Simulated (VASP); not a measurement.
# K (Im-3m) in VASP: single point with PBEsol

Aim: the single point of K with PBEsol.

All numbers are computed with VASP 6.6.1; they aren't measurements. Logs are shortened: lines on timing, memory, paths and dates and some standing lists are left out, and cuts for length are marked.

**1. The cell of the first run**

The structure is cubic, space group Im-3m (No. 229). The conventional cell has a = 5.260 Å, b = 5.260 Å, c = 5.260 Å, α = 90.00°, β = 90.00°, γ = 90.00°.

**2. Single point, PBEsol (Rb replaced by K, lengths x 0.954, strained)**

INCAR

```
SYSTEM = K
  PREC = Accurate
  ENCUT = 500
  EDIFF = 1E-6
  ISMEAR = 0
  SIGMA = 0.1
  LREAL = .FALSE.
  LASPH = .TRUE.
  NELM = 120
  ALGO = Normal
  ISIF = 2
  LWAVE = .FALSE.
  LCHARG = .FALSE.
  GGA = PS
  NBANDS = 10
  GGA_COMPAT = .FALSE.
```

KPOINTS

```
Automatic mesh
0
G
  12 12 12
  0 0 0
```

POSCAR

```
K
1.0
   -2.6297710577      2.6297710577      2.6297710577
    2.6297710577     -2.6297710577      2.6297710577
    2.6297710577      2.6297710577     -2.6297710577
K
1
Direct
    0.0000000000      0.0000000000      0.0000000000
```

Potentials or basis: VASP PAW PBE potentials, release 64 (K_sv).

Command:

```
cat potpaw_PBE.64/K_sv/POTCAR > POTCAR
mpirun -np 1 vasp_std > vasp.out
```

OUTCAR:

```text
SYSTEM = K
   PREC = Accurate
   ENCUT = 500
   EDIFF = 1E-6
   ISMEAR = 0
   LREAL = .FALSE.
   LASPH = .TRUE.
   NELM = 120
   ISIF = 2
   GGA = PS

 ion  position               nearest neighbor table
   1  0.000  0.000  0.000-

  LATTYP: Found a body centered cubic cell.
 ALAT       =     5.2595421154

  Lattice vectors:

 A1 = (  -2.6297710577,   2.6297710577,   2.6297710577)
 A2 = (   2.6297710577,  -2.6297710577,   2.6297710577)
 A3 = (   2.6297710577,   2.6297710577,  -2.6297710577)

Analysis of symmetry for initial positions (statically):
=====================================================================
 Subroutine PRICEL returns:
 Original cell was already a primitive cell.

 Routine SETGRP: Setting up the symmetry group for a
 body centered cubic supercell.

 Subroutine GETGRP returns: Found 48 space group operations
 (whereof 48 operations were pure point group operations)
 out of a pool of 48 trial point group operations.

The static configuration has the point symmetry O_h .

Analysis of symmetry for dynamics (positions and initial velocities):
=====================================================================
 Subroutine PRICEL returns:
 Original cell was already a primitive cell.

 Routine SETGRP: Setting up the symmetry group for a
 body centered cubic supercell.

 Subroutine GETGRP returns: Found 48 space group operations
 (whereof 48 operations were pure point group operations)
 out of a pool of 48 trial point group operations.

The dynamic configuration has the point symmetry O_h .

 Subroutine INISYM returns: Found 48 space group operations
 (whereof 48 operations are pure point group operations),
 and found     1 'primitive' translations

----------------------------------------------------------------------------------------

                                     Primitive cell

  volume of cell :      72.7468

  direct lattice vectors                    reciprocal lattice vectors
    -2.629771058  2.629771058  2.629771058     0.000000000  0.190130619  0.190130619
     2.629771058 -2.629771058  2.629771058     0.190130619  0.000000000  0.190130619
     2.629771058  2.629771058 -2.629771058     0.190130619  0.190130619  0.000000000

  length of vectors
     4.554897084  4.554897084  4.554897084     0.268885301  0.268885301  0.268885301

  position of ions in fractional coordinates (direct lattice)
     0.000000000  0.000000000  0.000000000

  ion indices of the primitive-cell ions
   primitive index   ion index
                 1           1

----------------------------------------------------------------------------------------

 KPOINTS: Automatic mesh

Automatic generation of k-mesh.
 Grid dimensions read from file:
 generate k-points for:   12   12   12

 Generating k-lattice:

  Cartesian coordinates                     Fractional coordinates (reciprocal lattice)
     0.000000000  0.015844218  0.015844218     0.083333333  0.000000000  0.000000000
     0.015844218  0.000000000  0.015844218     0.000000000  0.083333333  0.000000000
     0.015844218  0.015844218  0.000000000     0.000000000  0.000000000  0.083333333

  Length of vectors
     0.022407108  0.022407108  0.022407108

  Shift w.r.t. Gamma in fractional coordinates (k-lattice)
     0.000000000  0.000000000  0.000000000

 Subroutine IBZKPT returns following result:
 ===========================================

 Found     72 irreducible k-points:

 Following reciprocal coordinates:
            Coordinates               Weight
  0.000000  0.000000  0.000000      1.000000
  0.083333  0.000000  0.000000     12.000000
  0.166667  0.000000  0.000000     12.000000
  0.250000  0.000000  0.000000     12.000000
  0.333333  0.000000  0.000000     12.000000
  0.416667  0.000000  0.000000     12.000000
[... 16 lines left out ...]
  0.333333  0.083333  0.083333     24.000000
  0.416667  0.083333  0.083333     12.000000
 [... further k-points ...]
   k-points           NKPTS =     72   k-points in BZ     NKDIM =     72   number of bands    NBANDS=     10
   number of dos      NEDOS =    301   number of ions     NIONS =      1
   total plane-waves  NPLWV =  46656
   dimension x,y,z NGX =    36 NGY =   36 NGZ =   36
   dimension x,y,z NGXF=    72 NGYF=   72 NGZF=   72
   ions per type =               1
   NGX,Y,Z   is equivalent  to a cutoff of  13.14, 13.14, 13.14 a.u.
   NGXF,Y,Z  is equivalent  to a cutoff of  26.28, 26.28, 26.28 a.u.
 SYSTEM =  K
   PREC   = accura    normal or accurate (medium, high low for compatibility)
   ISTART =      0    job   : 0-new  1-cont  2-samecut
   ICHARG =      2    charge: 1-file 2-atom 10-const
   ISPIN  =      1    spin polarized calculation?
   LNONCOLLINEAR =      F non collinear calculations
   LSORBIT =      F    spin-orbit coupling
   LASPH  =      T    aspherical Exc in radial PAW
   ENCUT  =  500.0 eV  36.75 Ry    6.06 a.u.   8.30  8.30  8.30*2*pi/ulx,y,z
   NELM   =    120;   NELMIN=  2; NELMDL= -5     # of ELM steps
   EDIFF  = 0.1E-05   stopping-criterion for ELM
   LREAL  =      F    real-space projection
   EDIFFG = 0.1E-04   stopping-criterion for IOM
   NSW    =      0    number of steps for IOM
   IBRION =     -1    ionic relax: 0-MD 1-quasi-New 2-CG
   NFREE  =      0    steps in history (QN), initial steepest desc. (CG)
   ISIF   =      2    stress and relaxation
   ISYM   =      2    0-nonsym 1-usesym 2-fastsym
   POTIM  = 0.5000    time-step for ionic-motion
   TEBEG  =    0.0;   TEEND  =   0.0 temperature during run
   PSTRESS=    0.0 pullay stress
   NELECT =       9.0000    total number of electrons
   NUPDOWN=      -1.0000    fix difference up-down
   EMIN   =  10.00;   EMAX   =-10.00  energy-range for DOS
   EFERMI =   0.00;   METHOD = LEGACY
   ISMEAR =     0;   SIGMA  =   0.10  broadening in eV -4-tet -1-fermi 0-gaus
   EFERMI_NEDOS =   21; number of points for ismear=-14 and -15
   IALGO  =     38    algorithm
   IMIX   =      4    mixing-type and parameters
     AMIX     =   0.40;   BMIX     =  1.00
     AMIX_MAG =   1.60;   BMIX_MAG =  1.00
  volume/ion in A,a.u.               =      72.75       490.92
  Fermi-wavevector in a.u.,A,eV,Ry     =   0.815739  1.541523  9.053720  0.665430
  Thomas-Fermi vector in A             =   1.925881
   LORBIT       =      0    0 simple, 1 ext, 2 COOP (PROOUT), +10 PAW based schemes
   GGA     = PS    functional components
   LHFCALC =     F    Hartree Fock is set to
   AEXX    =    0.0000 exact exchange contribution
   IVDW    =     0    specifies the selected vdW correction
   LEPSILON=     F    determine dielectric tensor
   LRPA    =     F    only Hartree local field effects (RPA)
 non-spin polarized calculation
 Gauss-broadening in eV      SIGMA  =   0.10
  energy-cutoff  :      500.00
  volume of cell :       72.75
 maximum number of plane-waves:      1878
 NGX is ok and might be reduce to    36

 number of electron       9.0000001 magnetization

 Free energy of the ion-electron system (eV)
  ---------------------------------------------------
  ext. energy  EPLUGINS =         0.00000000
  ---------------------------------------------------
  free energy    TOTEN  =        -1.13388419 eV

  energy without entropy =       -1.12899313  energy(sigma->0) =       -1.13143866

 E-fermi :  -0.1572     XC(G=0):  -5.7238

 val. band max:       -0.1783456274   @ k =   0.2500   0.2500   0.0000
 cond. band min:      -0.1123359623   @ k =   0.3333   0.1667  -0.0000
 fundamental gap:      0.0660096651
 Fermi energy:        -0.1571656934

 k-point     1 :       0.0000    0.0000    0.0000
  band No.  band energies     occupation
      1     -32.1302      2.00000
      2     -15.6390      2.00000
      3     -15.6390      2.00000
      4     -15.6390      2.00000
      5      -2.3176      2.00000
      6       4.1629      0.00000
      7       4.1629      0.00000
      8       4.1629      0.00000
      9       5.0902      0.00000
     10       5.0902      0.00000

 k-point     2 :       0.0833    0.0000    0.0000
  band No.  band energies     occupation
      1     -32.1299      2.00000
      2     -15.6439      2.00000
      3     -15.6406      2.00000
      4     -15.6390      2.00000
      5      -2.2304      2.00000
      6       4.0323      0.00000
      7       4.0483      0.00000
      8       4.2327      0.00000
      9       4.9301      0.00000
     10       5.0667      0.00000

 k-point     3 :       0.1667    0.0000    0.0000
  band No.  band energies     occupation
      1     -32.1291      2.00000
      2     -15.6571      2.00000
      3     -15.6450      2.00000
      4     -15.6390      2.00000
      5      -1.9727      2.00000
      6       3.5279      0.00000
      7       3.7806      0.00000
      8       4.4400      0.00000
      9       4.8404      0.00000
     10       5.0301      0.00000

 k-point     4 :       0.2500    0.0000    0.0000
  band No.  band energies     occupation
      1     -32.1280      2.00000
      2     -15.6750      2.00000
      3     -15.6511      2.00000
      4     -15.6390      2.00000
      5      -1.5563      2.00000
      6       2.7991      0.00000
      7       3.4841      0.00000
      8       4.7787      0.00000
      9       4.9061      0.00000
     10       5.0422      0.00000

 k-point     5 :       0.3333    0.0000    0.0000
  band No.  band energies     occupation
      1     -32.1268      2.00000
      2     -15.6928      2.00000
      3     -15.6571      2.00000
      4     -15.6389      2.00000
      5      -1.0008      2.00000
      6       2.0167      0.00000
      7       3.2373      0.00000
      8       4.9276      0.00000
      9       5.1473      0.00000
     10       5.2386      0.00000

 k-point     6 :       0.4167    0.0000    0.0000
  band No.  band energies     occupation
      1     -32.1260      2.00000
      2     -15.7056      2.00000
      3     -15.6615      2.00000
      4     -15.6389      2.00000
      5      -0.3353      1.98822
      6       1.2239      0.00000
      7       3.0783      0.00000
      8       4.8247      0.00000
      9       5.3651      0.00000
     10       5.8045      0.00000
[... 183 lines left out ...]
 k-point    21 :       0.1667    0.0833    0.0833
  band No.  band energies     occupation
      1     -32.1276      2.00000
      2     -15.6805      2.00000
      3     -15.6490      2.00000
      4     -15.6429      2.00000
      5      -1.3929      2.00000
      6       2.7674      0.00000
      7       3.0688      0.00000
      8       4.7535      0.00000
      9       5.0665      0.00000
     10       5.2013      0.00000

 k-point    22 :       0.2500    0.0833    0.0833
  band No.  band energies     occupation
      1     -32.1267      2.00000
      2     -15.6934      2.00000
      3     -15.6569      2.00000
      4     -15.6432      2.00000
      5      -0.8436      2.00000
      6       2.0646      0.00000
      7       2.8298      0.00000
      8       4.7893      0.00000
      9       5.2272      0.00000
     10       5.3527      0.00000

 k-point    23 :       0.3333    0.0833    0.0833
  band No.  band energies     occupation
      1     -32.1259      2.00000
      2     -15.7022      2.00000
      3     -15.6633      2.00000
      4     -15.6434      2.00000
      5      -0.1844      1.30037
      6       1.3202      0.00000
      7       2.6827      0.00000
      8       4.5960      0.00000
      9       5.4801      0.00000
     10       5.5258      0.00000

 k-point    24 :       0.4167    0.0833    0.0833
  band No.  band energies     occupation
      1     -32.1257      2.00000
      2     -15.7053      2.00000
      3     -15.6657      2.00000
      4     -15.6435      2.00000
      5       0.4763      0.00000
      6       0.6322      0.00000
      7       2.6332      0.00000
      8       4.4905      0.00000
      9       5.6115      0.00000
     10       5.6439      0.00000

 [... further k-points ...]

------------------------ aborting loop because EDIFF is reached ----------------------------------------

  FORCE on cell =-STRESS in cart. coord.  units (eV):
  Direction    XX          YY          ZZ          XY          YZ          ZX
  --------------------------------------------------------------------------------------
  -------------------------------------------------------------------------------------
  Total       -0.0451758     -0.0451758     -0.0451758      0.0000000     -0.0000000      0.0000000
  in kB       -0.9949533     -0.9949533     -0.9949533      0.0000000     -0.0000000      0.0000000
  external PRESSURE =      -0.9949533 kB  Pullay stress =       0.0000000 kB

 VOLUME and BASIS-vectors are now :
 -----------------------------------------------------------------------------
  energy-cutoff  :      500.00
  volume of cell :       72.75
      direct lattice vectors                 reciprocal lattice vectors
    -2.629771058  2.629771058  2.629771058     0.000000000  0.190130619  0.190130619
     2.629771058 -2.629771058  2.629771058     0.190130619  0.000000000  0.190130619
     2.629771058  2.629771058 -2.629771058     0.190130619  0.190130619  0.000000000

 POSITION                                       TOTAL-FORCE (eV/Angst)
 -----------------------------------------------------------------------------------
      0.00000      0.00000      0.00000        -0.000000      0.000000     -0.000000
 -----------------------------------------------------------------------------------
    total drift:                               -0.000000      0.000000      0.000000

  FREE ENERGIE OF THE ION-ELECTRON SYSTEM (eV)
  ---------------------------------------------------
  free  energy   TOTEN  =        -1.1338841870 eV

  energy  without entropy=       -1.1289931257  energy(sigma->0) =       -1.13143866
```

Run time: 32 s. Hardware: 1 thread of Intel Xeon 8481C, shared host; peak memory 0.22 GiB.

Results:

```yaml
Free_energy: -1.1339 eV
Pressure: -0.1 GPa
Band_gap_on_the_k_mesh: zero (an odd number of electrons rules out a gap without spin polarisation)
```

Caveat: the cell differs from its parent crystal (Rb replaced by K, lengths x 0.954, strained); the PAW data sets were made with another functional, which shifts forces and pressure a little.

The gap in the log of VASP goes by the Fermi energy; the results here count the filled bands.